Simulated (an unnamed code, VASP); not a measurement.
# Two plane-wave programs on Si2W

```xyz
9
Lattice="4.5515 0.0000 0.0000 -2.2758 3.9417 0.0000 0.0000 0.0000 6.5670" Properties=species:S:1:pos:R:3 pbc="T T T"
Si    2.2758    2.8165    3.2835
Si   -1.3013    3.3791    5.4725
Si    1.3013    3.3791    1.0945
Si    0.0000    1.1252    3.2835
Si    3.5771    0.5626    5.4725
Si    0.9745    0.5626    1.0945
W    -1.1379    1.9709    1.0945
W     1.1379    1.9709    5.4725
W     2.2758    0.0000    3.2835
```

Alike in both runs: task single point; functional LDA; k mesh 9 × 9 × 6; occupations gaussian, width 0.03 eV; no spin polarisation.

|  | VASP | unnamed code |
| --- | --- | --- |
| version | VASP 6.6.1 | unnamed code |
| potentials or method | VASP PAW LDA potentials, release 64 (Si, W_sv), cutoff 520 eV | scalar-relativistic, plane waves, PAW |
| valence electrons in the cell | 66 | 66 |

|  | VASP | unnamed code | unnamed code less VASP |
| --- | --- | --- | --- |
| gap on the k mesh at the Fermi level (eV) | none | none | - |
| pressure (GPa) | 5.3 | 4.7 | -0.67 |
| traceless stress, the component that is largest in VASP (GPa) | -5.37 | -5.29 | +0.082 |
| rms of the force components (eV/Å) | 1.777 | 1.779 | +0.0012 |

LDA's correlation is that of Perdew and Zunger in VASP and of Perdew and Wang (1992) in the unnamed code. Atom by atom the forces differ by 0.001 eV/Å (rms over components). A gap of «none» marks a metal or a gap that the smearing closes.

Spin-orbit coupling is off throughout.

Cost of the runs:

- unnamed code: 11 s of wall time on 4 threads of an Arm Neoverse N1, started by `dft run input.yaml --threads 4 --pin off --max-ram 8192MiB --backend cpu --events-out ev --progress --plain --runs-dir out`.

Each time is that of a single run on a shared host, so it is rough. A run may also have computed things that aren't shown. The unnamed code was a development build.
